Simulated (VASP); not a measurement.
# CuW3 (Pm-3m) in VASP: a series of runs

The runs below take CuW3 through single point, relaxation of cell and atoms, with PBE.

Program: VASP 6.6.1. These are calculated values, not measurements. Logs are shortened: lines on timing, memory, paths and dates and some standing lists are left out, and cuts for length are marked.

### Step 1. The cell of the first run

The structure is cubic, space group Pm-3m (No. 221). Conventional cell: a = 3.923 Å, b = 3.923 Å, c = 3.923 Å, α = 90.00°, β = 90.00°, γ = 90.00°. Cu (site symmetry m-3m) has 12 W at 2.77 Å within 3.7 Å. Within 3.7 Å of W (site symmetry 4/mmm) lie 4 Cu at 2.77 Å and 8 W at 2.77 Å.

### Step 2. Single point, PBE

INCAR reads:

```
  PREC = Accurate
  ENCUT = 600
  EDIFF = 1E-6
  ISMEAR = -1
  SIGMA = 0.05
  LREAL = False
  LASPH = True
  NELM = 120
  ALGO = Normal
  ISIF = 2
  LWAVE = False
  LCHARG = False
  GGA = PE
  NBANDS = 34
  GGA_COMPAT = False
```

KPOINTS reads:

```
Automatic mesh
0
Gamma
  6 6 6
```

POSCAR reads:

```
CuW3
1.0
    3.9231802087      0.0000000000      0.0000000000
    0.0000000000      3.9231802087      0.0000000000
    0.0000000000      0.0000000000      3.9231802087
Cu W
1 3
Direct
    0.0000000000      0.0000000000      0.0000000000
    0.0000000000      0.5000000000      0.5000000000
    0.5000000000      0.0000000000      0.5000000000
    0.5000000000      0.5000000000      0.0000000000
```

Potentials or basis: VASP PAW PBE potentials, release 64 (Cu, W_sv).

Started as:

```bash
$ cat potpaw_PBE.64/Cu/POTCAR potpaw_PBE.64/W_sv/POTCAR > POTCAR
$ mpirun -np 1 vasp_std > vasp.out
```

OUTCAR:

```text
PREC = Accurate
   ENCUT = 600
   EDIFF = 1E-6
   ISMEAR = -1
   LREAL = False
   LASPH = True
   NELM = 120
   ISIF = 2
   GGA = PE

 ion  position               nearest neighbor table
   1  0.000  0.000  0.000-   2 2.77   3 2.77   4 2.77   2 2.77   3 2.77   2 2.77   4 2.77   2 2.77
                             3 2.77   4 2.77   3 2.77   4 2.77
   2  0.000  0.500  0.500-   1 2.77   3 2.77   4 2.77   1 2.77   4 2.77   1 2.77   3 2.77   1 2.77
                             3 2.77   4 2.77   4 2.77   3 2.77
   3  0.500  0.000  0.500-   1 2.77   2 2.77   4 2.77   1 2.77   4 2.77   2 2.77   4 2.77   4 2.77
                             1 2.77   2 2.77   1 2.77   2 2.77
   4  0.500  0.500  0.000-   1 2.77   2 2.77   3 2.77   2 2.77   3 2.77   1 2.77   3 2.77   3 2.77
                             1 2.77   2 2.77   2 2.77   1 2.77

  LATTYP: Found a simple cubic cell.
 ALAT       =     3.9231802087

  Lattice vectors:

 A1 = (   3.9231802087,   0.0000000000,   0.0000000000)
 A2 = (   0.0000000000,   3.9231802087,   0.0000000000)
 A3 = (   0.0000000000,   0.0000000000,   3.9231802087)

Analysis of symmetry for initial positions (statically):
=====================================================================
 Subroutine PRICEL returns:
 Original cell was already a primitive cell.

 Routine SETGRP: Setting up the symmetry group for a
 simple cubic supercell.

 Subroutine GETGRP returns: Found 48 space group operations
 (whereof 48 operations were pure point group operations)
 out of a pool of 48 trial point group operations.

The static configuration has the point symmetry O_h .

Analysis of symmetry for dynamics (positions and initial velocities):
=====================================================================
 Subroutine PRICEL returns:
 Original cell was already a primitive cell.

 Routine SETGRP: Setting up the symmetry group for a
 simple cubic supercell.

 Subroutine GETGRP returns: Found 48 space group operations
 (whereof 48 operations were pure point group operations)
 out of a pool of 48 trial point group operations.

The dynamic configuration has the point symmetry O_h .

 Subroutine INISYM returns: Found 48 space group operations
 (whereof 48 operations are pure point group operations),
 and found     1 'primitive' translations

----------------------------------------------------------------------------------------

                                     Primitive cell

  volume of cell :      60.3830

  direct lattice vectors                    reciprocal lattice vectors
     3.923180209  0.000000000  0.000000000     0.254895250  0.000000000  0.000000000
     0.000000000  3.923180209  0.000000000     0.000000000  0.254895250  0.000000000
     0.000000000  0.000000000  3.923180209     0.000000000  0.000000000  0.254895250

  length of vectors
     3.923180209  3.923180209  3.923180209     0.254895250  0.254895250  0.254895250

  position of ions in fractional coordinates (direct lattice)
     0.000000000  0.000000000  0.000000000
     0.000000000  0.500000000  0.500000000
     0.500000000  0.000000000  0.500000000
     0.500000000  0.500000000  0.000000000

  ion indices of the primitive-cell ions
   primitive index   ion index
                 1           1
                 2           2
                 3           3
                 4           4

----------------------------------------------------------------------------------------

 KPOINTS: Automatic mesh

Automatic generation of k-mesh.
 Grid dimensions read from file:
 generate k-points for:    6    6    6

 Generating k-lattice:

  Cartesian coordinates                     Fractional coordinates (reciprocal lattice)
     0.042482542  0.000000000  0.000000000     0.166666667  0.000000000  0.000000000
     0.000000000  0.042482542  0.000000000     0.000000000  0.166666667  0.000000000
     0.000000000  0.000000000  0.042482542     0.000000000  0.000000000  0.166666667

  Length of vectors
     0.042482542  0.042482542  0.042482542

  Shift w.r.t. Gamma in fractional coordinates (k-lattice)
     0.000000000  0.000000000  0.000000000

 Subroutine IBZKPT returns following result:
 ===========================================

 Found     20 irreducible k-points:

 Following reciprocal coordinates:
            Coordinates               Weight
  0.000000  0.000000  0.000000      1.000000
  0.166667  0.000000  0.000000      6.000000
  0.333333  0.000000  0.000000      6.000000
  0.500000  0.000000  0.000000      3.000000
  0.166667  0.166667  0.000000     12.000000
  0.333333  0.166667  0.000000     24.000000
[... 12 lines left out ...]
  0.500000  0.500000  0.333333      6.000000
  0.500000  0.500000  0.500000      1.000000
   k-points           NKPTS =     20   k-points in BZ     NKDIM =     20   number of bands    NBANDS=     34
   number of dos      NEDOS =    301   number of ions     NIONS =      4
   total plane-waves  NPLWV =  32768
   dimension x,y,z NGX =    32 NGY =   32 NGZ =   32
   dimension x,y,z NGXF=    64 NGYF=   64 NGZF=   64
   ions per type =               1   3
   NGX,Y,Z   is equivalent  to a cutoff of  13.56, 13.56, 13.56 a.u.
   NGXF,Y,Z  is equivalent  to a cutoff of  27.12, 27.12, 27.12 a.u.
 SYSTEM =  unknown system
   PREC   = accura    normal or accurate (medium, high low for compatibility)
   ISTART =      0    job   : 0-new  1-cont  2-samecut
   ICHARG =      2    charge: 1-file 2-atom 10-const
   ISPIN  =      1    spin polarized calculation?
   LNONCOLLINEAR =      F non collinear calculations
   LSORBIT =      F    spin-orbit coupling
   LASPH  =      T    aspherical Exc in radial PAW
   ENCUT  =  600.0 eV  44.10 Ry    6.64 a.u.   7.84  7.84  7.84*2*pi/ulx,y,z
   NELM   =    120;   NELMIN=  2; NELMDL= -5     # of ELM steps
   EDIFF  = 0.1E-05   stopping-criterion for ELM
   LREAL  =      F    real-space projection
   EDIFFG = 0.1E-04   stopping-criterion for IOM
   NSW    =      0    number of steps for IOM
   IBRION =     -1    ionic relax: 0-MD 1-quasi-New 2-CG
   NFREE  =      0    steps in history (QN), initial steepest desc. (CG)
   ISIF   =      2    stress and relaxation
   ISYM   =      2    0-nonsym 1-usesym 2-fastsym
   POTIM  = 0.5000    time-step for ionic-motion
   TEBEG  =    0.0;   TEEND  =   0.0 temperature during run
   PSTRESS=    0.0 pullay stress
   NELECT =      53.0000    total number of electrons
   NUPDOWN=      -1.0000    fix difference up-down
   EMIN   =  10.00;   EMAX   =-10.00  energy-range for DOS
   EFERMI =   0.00;   METHOD = LEGACY
   ISMEAR =    -1;   SIGMA  =   0.05  broadening in eV -4-tet -1-fermi 0-gaus
   EFERMI_NEDOS =   21; number of points for ismear=-14 and -15
   IALGO  =     38    algorithm
   IMIX   =      4    mixing-type and parameters
     AMIX     =   0.40;   BMIX     =  1.00
     AMIX_MAG =   1.60;   BMIX_MAG =  1.00
  volume/ion in A,a.u.               =      15.10       101.87
  Fermi-wavevector in a.u.,A,eV,Ry     =   1.567455  2.962061 33.428378  2.456916
  Thomas-Fermi vector in A             =   2.669633
   LORBIT       =      0    0 simple, 1 ext, 2 COOP (PROOUT), +10 PAW based schemes
   GGA     = PE    functional components
   LHFCALC =     F    Hartree Fock is set to
   AEXX    =    0.0000 exact exchange contribution
   IVDW    =     0    specifies the selected vdW correction
   LEPSILON=     F    determine dielectric tensor
   LRPA    =     F    only Hartree local field effects (RPA)
 non-spin polarized calculation
  energy-cutoff  :      600.00
  volume of cell :       60.38
 maximum number of plane-waves:      2040
 NGX is ok and might be reduce to    32

 number of electron      53.0000022 magnetization

 Free energy of the ion-electron system (eV)
  ---------------------------------------------------
  ext. energy  EPLUGINS =         0.00000000
  ---------------------------------------------------
  free energy    TOTEN  =       -41.41971593 eV

  energy without entropy =      -41.40916653  energy(sigma->0) =      -41.41444123

 E-fermi :  10.1818     XC(G=0): -13.3606

 val. band max:       10.1048551700   @ k =   0.5000   0.5000   0.3333
 cond. band min:      10.2090308992   @ k =   0.5000   0.3333   0.0000
 fundamental gap:      0.1041757292
 Fermi energy:        10.1818069106

 k-point     1 :       0.0000    0.0000    0.0000
  band No.  band energies     occupation
      1     -63.6132      2.00000
      2     -63.4621      2.00000
      3     -63.4620      2.00000
      4     -28.2606      2.00000
      5     -28.2606      2.00000
      6     -28.2606      2.00000
[... 26 lines left out ...]
     33      15.6387      0.00000
     34      16.5062      0.00000

 k-point     2 :       0.1667    0.0000    0.0000
  band No.  band energies     occupation
      1     -63.6043      2.00000
      2     -63.4710      2.00000
      3     -63.4620      2.00000
      4     -28.2244      2.00000
      5     -28.2244      2.00000
      6     -28.2041      2.00000
[... 26 lines left out ...]
     33      14.9590      0.00000
     34      16.4503      0.00000

 k-point     3 :       0.3333    0.0000    0.0000
  band No.  band energies     occupation
      1     -63.5813      2.00000
      2     -63.4940      2.00000
      3     -63.4618      2.00000
      4     -28.1365      2.00000
      5     -28.1365      2.00000
      6     -28.0458      2.00000
[... 26 lines left out ...]
     33      14.2571      0.00000
     34      16.5133      0.00000
[... 556 lines left out ...]
 k-point    19 :       0.5000    0.5000    0.3333
  band No.  band energies     occupation
      1     -63.5119      2.00000
      2     -63.5119      2.00000
      3     -63.5119      2.00000
      4     -28.4974      2.00000
      5     -28.1967      2.00000
      6     -28.1387      2.00000
[... 26 lines left out ...]
     33      13.2689      0.00000
     34      15.0366      0.00000

 k-point    20 :       0.5000    0.5000    0.5000
  band No.  band energies     occupation
      1     -63.5118      2.00000
      2     -63.5118      2.00000
      3     -63.5118      2.00000
      4     -28.5696      2.00000
      5     -28.1956      2.00000
      6     -28.1956      2.00000
[... 26 lines left out ...]
     33      13.1013      0.00000
     34      15.6827      0.00000

------------------------ aborting loop because EDIFF is reached ----------------------------------------

  FORCE on cell =-STRESS in cart. coord.  units (eV):
  Direction    XX          YY          ZZ          XY          YZ          ZX
  --------------------------------------------------------------------------------------
  -------------------------------------------------------------------------------------
  Total        0.2726000      0.2726000      0.2726000     -0.0000000     -0.0000000     -0.0000000
  in kB        7.2330526      7.2330526      7.2330526     -0.0000000     -0.0000000     -0.0000000
  external PRESSURE =       7.2330526 kB  Pullay stress =       0.0000000 kB

 VOLUME and BASIS-vectors are now :
 -----------------------------------------------------------------------------
  energy-cutoff  :      600.00
  volume of cell :       60.38
      direct lattice vectors                 reciprocal lattice vectors
     3.923180209  0.000000000  0.000000000     0.254895250  0.000000000  0.000000000
     0.000000000  3.923180209  0.000000000     0.000000000  0.254895250  0.000000000
     0.000000000  0.000000000  3.923180209     0.000000000  0.000000000  0.254895250

 POSITION                                       TOTAL-FORCE (eV/Angst)
 -----------------------------------------------------------------------------------
      0.00000      0.00000      0.00000         0.000000      0.000000      0.000000
      0.00000      1.96159      1.96159         0.000000      0.000000      0.000000
      1.96159      0.00000      1.96159         0.000000      0.000000      0.000000
      1.96159      1.96159      0.00000         0.000000      0.000000      0.000000
 -----------------------------------------------------------------------------------
    total drift:                                0.000000     -0.000000     -0.000000

  FREE ENERGIE OF THE ION-ELECTRON SYSTEM (eV)
  ---------------------------------------------------
  free  energy   TOTEN  =       -41.4197159302 eV

  energy  without entropy=      -41.4091665253  energy(sigma->0) =      -41.41444123
```

Wall time 93 s (1 thread of AMD EPYC 7R13, shared host); peak memory 0.2 GiB.

Results:

| Property | Result |
| --- | --- |
| Free energy | -41.4197 eV |
| Pressure | 0.7 GPa |
| Band gap on the k mesh | zero (an odd number of electrons rules out a gap without spin polarisation) |

Caveat: spin-orbit coupling is left out, which moves the levels of the heavy elements.

### Step 3. Relaxation of cell and atoms, PBE

This run uses another cell than the first one, of 14.94 Å³/atom.

INCAR reads:

```
SYSTEM = CuW3
ALGO     = Normal         ! electronic algorithm
EDIFF    = 1E-7           ! SCF threshold, eV
EDIFFG   = -0.01          ! ionic threshold
ENCUT    = 600            ! plane-wave cutoff, eV
GGA      = PE             ! functional
GGA_COMPAT= .False.      
IBRION   = 2              ! ionic algorithm
ISIF     = 3              ! what is computed and relaxed
ISMEAR   = -1             ! smearing method
LASPH    = .True.         ! aspherical terms in the spheres
LCHARG   = .False.        ! write CHGCAR
LREAL    = .False.        ! projectors in reciprocal space
LWAVE    = .False.        ! write WAVECAR
NELM     = 120            ! most SCF steps
NELMIN   = 4            
NSW      = 80             ! ionic steps
PREC     = Accurate       ! precision mode
SIGMA    = 0.05           ! smearing width, eV
```

KPOINTS reads:

```
k-points
0
Gamma
  6 6 6
  0 0 0
```

POSCAR reads:

```
CuW3
1.0
    3.9100000000      0.0000000000      0.0000000000
    0.0000000000      3.9100000000      0.0000000000
    0.0000000000      0.0000000000      3.9100000000
Cu W
1 3
Direct
    0.0000000000      0.0000000000      0.0000000000
    0.0000000000      0.5000000000      0.5000000000
    0.5000000000      0.0000000000      0.5000000000
    0.5000000000      0.5000000000      0.0000000000
```

Potentials or basis: VASP PAW PBE potentials, release 64 (Cu, W_sv).

Started as:

```bash
$ cat potpaw_PBE.64/Cu/POTCAR potpaw_PBE.64/W_sv/POTCAR > POTCAR
$ mpirun -np 1 vasp_std > vasp.out
```

It took 3.6 min on 1 thread of AMD EPYC 7R13, shared host; peak memory 0.21 GiB.

The run converged. Its results:

```
Free energy                           : -41.4199 eV
Relaxed volume                        : 15.14 Å³/atom
Relaxed cell                          : a = 3.927 Å, b = 3.927 Å, c = 3.927 Å, α = 90.00°, β = 90.00°, γ = 90.00°
Space group after relaxing (to 0.1 Å) : Pm-3m (No. 221)
Energy gained by relaxing             : 2.0 meV/atom
Ionic steps                           : 3
Pressure after relaxing               : 0.0 GPa
Band gap on the k mesh                : zero (an odd number of electrons rules out a gap without spin polarisation)
```

Step by step:
```csv
step,energy change (eV),largest force (eV/Å),pressure (GPa),volume (Å³)
1,0.0000,0.0000,3.44,59.78
2,0.0454,0.0000,-8.10,62.60
3,-0.0081,0.0000,-0.04,60.55
```

Final structure:
```
Cu W
1.0
     3.92687    0.00000    0.00000
     0.00000    3.92687    0.00000
     0.00000    0.00000    3.92687
Cu W
1 3
Direct
  0.00000 0.00000 0.00000
  0.00000 0.50000 0.50000
  0.50000 0.00000 0.50000
  0.50000 0.50000 0.00000
```

Levels at points of the mesh, in eV from the Fermi level:
| k point | band 24 | band 25 | band 26 | band 27 | band 28 | band 29 | band 30 | band 31 |
| --- | --- | --- | --- | --- | --- | --- | --- | --- |
| (0.00, 0.00, 0.00) | -1.52 | 2.05 | 2.05 | 2.05 | 2.40 | 2.40 | 2.40 | 3.88 |
| (0.50, 0.00, 0.00) | -0.42 | -0.41 | -0.41 | -0.11 | 0.53 | 1.27 | 1.63 | 1.64 |
| (0.50, 0.50, 0.00) | -2.11 | -2.11 | -0.15 | -0.15 | 0.90 | 0.90 | 0.94 | 1.80 |
| (0.50, 0.50, 0.50) | -0.89 | -0.09 | -0.09 | -0.09 | 0.99 | 1.66 | 1.66 | 1.66 |

Caveat: spin-orbit coupling is left out, which moves the levels of the heavy elements.

The gap in the log of VASP goes by the Fermi energy; the results here count the filled bands.